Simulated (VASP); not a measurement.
Write the native input for VASP 6.6.1 that does the following.

* Task: single point
* Functional: r2SCAN
* Potentials or basis: VASP PAW PBE potentials, release 64 (Mo_sv, S)
* Cutoff: 520 eV
* k mesh: 9 × 9 × 2
* Occupations: fermi-dirac, width 0.1 eV
* Spin: no spin polarisation
* Dipole correction: no
* Further INCAR settings: ALGO = Normal; EDIFF = 1e-06; NBANDS = 20

MoS2, a slab with vacuum:

```
CELL_PARAMETERS angstrom
3.18413 0.00000 0.00000
-1.59206 2.75753 0.00000
0.00000 0.00000 17.33460
ATOMIC_POSITIONS crystal
Mo 0.00290 0.98616 0.99953
S 0.33139 0.66107 0.91056
S 0.32174 0.65518 0.08953
```

These files were run (other wordings do the same):

POSCAR

```
MoS2
1.0
    3.1841260822      0.0000000000      0.0000000000
   -1.5920630411      2.7575340760      0.0000000000
    0.0000000000      0.0000000000     17.3345999500
Mo S
1 2
Direct
    0.0028990000     -0.0138400000     -0.0004740000
    0.3313860000      0.6610750000      0.9105550000
    0.3217360000      0.6551810000      0.0895260000
```

INCAR.step1

```
PREC = Accurate ; ENCUT = 520
ISMEAR = -1 ; SIGMA = 0.1
LREAL = F ; LASPH = T
NELM = 80 ; NBANDS = 20
GGA = PE ; ALGO = Normal
EDIFF = 1E-4 ; LWAVE = T
LCHARG = F
```

INCAR.step2

```
PREC = Accurate ; ENCUT = 520
EDIFF = 1E-6 ; ISMEAR = -1
SIGMA = 0.1 ; LREAL = F
LASPH = T ; NELM = 80
ALGO = Normal ; ISIF = 2
LWAVE = F ; LCHARG = F
METAGGA = R2SCAN ; LMIXTAU = T
NBANDS = 20 ; ISTART = 1
```

KPOINTS

```
regular mesh
0
Gamma
  9 9 2
```

Potentials or basis: VASP PAW PBE potentials, release 64 (Mo_sv, S).

Command:

```console
$ cat potpaw_PBE.64/Mo_sv/POTCAR potpaw_PBE.64/S/POTCAR > POTCAR
$ cp INCAR.step1 INCAR
$ mpirun -np 1 vasp_std > vasp.out
$ cp INCAR.step2 INCAR
$ mpirun -np 1 vasp_std > vasp.out
```

Results of the run:

```yaml
Largest_force: 0.909 eV/Å
Band_gap_on_the_k_mesh: 1.68 eV (least direct gap 1.77 eV)
```

Caveat: there is no dipole correction, which matters where the two faces differ; the PAW data sets were made with another functional, which shifts forces and pressure a little.

It took 15 min on 1 thread of Intel(R) Xeon(R) Platinum 8259CL CPU @ 2.50GHz (Skylake/Cascade Lake), with other jobs on the host, peak memory 0.44 GiB.
